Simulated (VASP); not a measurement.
The system is Si.

```xyz
1
Lattice="0.0000 1.9750 1.9750 1.9750 0.0000 1.9750 1.9750 1.9750 0.0000" Properties=species:S:1:pos:R:3 pbc="T T T"
Si    0.0000    0.0000    0.0000
```

This isn't the form of Si at room conditions, which is diamond.

```yaml
Program: VASP 6.6.1
Task: relaxation of cell and atoms
Functional: LDA
Potentials_or_basis: VASP PAW LDA potentials, release 64 (Si)
Cutoff: 500 eV
k_mesh: 11 × 11 × 11
Occupations: fermi-dirac, width 0.05 eV
Spin: no spin polarisation
```

At the start: pressure -7.2 GPa; volume 15.41 Å³/atom.

Task: How do energy, volume and symmetry change on relaxing?

Result: Over 3 steps the energy falls by 36.2 meV/atom and the volume is 13.96 Å³/atom (-9.4 %); space group Fm-3m (No. 225, to 0.1 Å) before and after.

Step by step:
```tsv
step	energy change (eV)	largest force (eV/Å)	pressure (GPa)	volume (Å³)
1	0.0000	0.0000	-7.24	15.41
2	-0.0361	0.0000	0.40	13.91
3	-0.0362	0.0000	0.01	13.96
```

Final structure:
```
CELL_PARAMETERS angstrom
0.00000 1.91123 1.91123
1.91123 0.00000 1.91123
1.91123 1.91123 0.00000
ATOMIC_POSITIONS crystal
Si 0.00000 0.00000 0.00000
```

The LDA cell relaxation behind this took 8.7 s of wall time on one MPI rank of AMD EPYC 7R43 (Zen 3). Command: `mpirun -np 1 vasp_std > vasp.out`. The host was shared with other jobs, which can slow a run.
